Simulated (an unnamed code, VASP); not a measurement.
**Two plane-wave programs on NiGe2**

```xyz
6
Lattice="5.0876 0.0000 0.0000 0.0000 5.0876 0.0000 0.0000 0.0000 5.0876" Properties=species:S:1:pos:R:3 pbc="T T T"
Ni    0.0000    0.0000    0.0000
Ni    2.5438    2.5438    2.5438
Ge    1.2719    1.2719    1.2719
Ge    3.8157    3.8157    1.2719
Ge    3.8157    1.2719    3.8157
Ge    1.2719    3.8157    3.8157
```

Alike in both runs: functional PBE; k mesh 8 × 8 × 8; occupations gaussian, width 0.1 eV; no spin polarisation.

The unnamed code relaxed the structure, and its values are those at the end. VASP's run is a single point on that final structure, the one shown.

```csv
,VASP,unnamed code
version,VASP 6.6.1,unnamed code
potentials or method,"VASP PAW PBE potentials, release 64 (Ni, Ge_d)","scalar-relativistic, plane waves, PAW"
plane-wave cutoff (eV),600,420
valence electrons in the cell,76,92
```

|  | VASP | unnamed code | unnamed code less VASP |
| --- | --- | --- | --- |
| gap on the k mesh at the Fermi level (eV) | none | none | - |
| pressure (GPa) | 0.1 | 0.0 | -0.13 |

A gap of «none» marks a metal or a gap that the smearing closes. With one functional, cell and mesh, what is left measures potentials, basis and numerics. VASP's potentials hold 76 valence electrons a cell and the unnamed code's 92, so a difference there can come from the potentials and not from the codes.

How long it took:

- unnamed code: 79 s of wall time on 1 thread of an Arm Neoverse V1, started by `dft run input.yaml --threads 1 --pin off --max-ram 2560MiB --backend cpu --events-out ev --progress --plain --runs-dir out`.

Each run was timed once on a shared host, so it is rough. The unnamed code's time covers its whole relaxation, of 4 steps. The unnamed code was a development build. These times show the scale of the cost.
